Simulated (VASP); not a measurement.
# ZrB2: relaxation of the atoms with r2SCAN

Crystal: ZrB2.

```
Zr B
1.0
     3.10255    0.00000    0.00000
    -1.55128    2.68689    0.00000
     0.00000    0.00000    3.48006
Zr B
1 2
Direct
  0.00000 0.00000 0.00000
  0.33333 0.66667 0.50000
  0.66667 0.33333 0.50000
```

```
Program                : VASP 6.6.1
Task                   : relaxation of the atoms
Functional             : r2SCAN
Potentials or basis    : VASP PAW PBE potentials, release 64 (Zr_sv, B)
Cutoff                 : 520 eV
k mesh                 : 12 × 12 × 10
Occupations            : fermi-dirac, width 0.1 eV
Spin                   : no spin polarisation
Dipole correction      : no
Further INCAR settings : ALGO = Normal; EDIFF = 1e-07; IBRION = 2; EDIFFG = -0.01; NSW = 50
```

| Property | Result |
| --- | --- |
| Pressure after relaxing | 17.0 GPa |
| Band gap on the k mesh | zero (bands 9 and 10 overlap by 1.29 eV) |

Stress tensor (GPa, compression positive):
```
17.54  0.00  0.00
 0.00 17.54  0.00
 0.00  0.00 16.02
```

Final structure:
```xyz
3
Lattice="3.1026 0.0000 0.0000 -1.5513 2.6869 0.0000 0.0000 0.0000 3.4801" Properties=species:S:1:pos:R:3 pbc="T T T"
Zr    0.0000    0.0000    0.0000
B     0.0000    1.7913    1.7400
B     1.5513    0.8956    1.7400
```

Levels at points of the mesh, in eV from the Fermi level:
```tsv
k point	band 7	band 8	band 9	band 10	band 11	band 12
(0.00, 0.00, 0.00)	-2.93	-2.89	-2.69	3.83	3.83	4.62
(0.50, 0.00, 0.00)	-4.47	-3.42	-3.03	2.31	2.54	5.52
(0.00, 0.00, 0.50)	-1.11	-1.11	0.37	0.37	0.84	0.84
(0.50, 0.00, 0.50)	-5.15	-4.65	-2.17	4.15	4.48	5.92
```

It used 170 s of CPU time on 1 thread of Intel Xeon 8481C, on a shared host.

Caveat: the PAW data sets were made with another functional, which shifts forces and pressure a little.
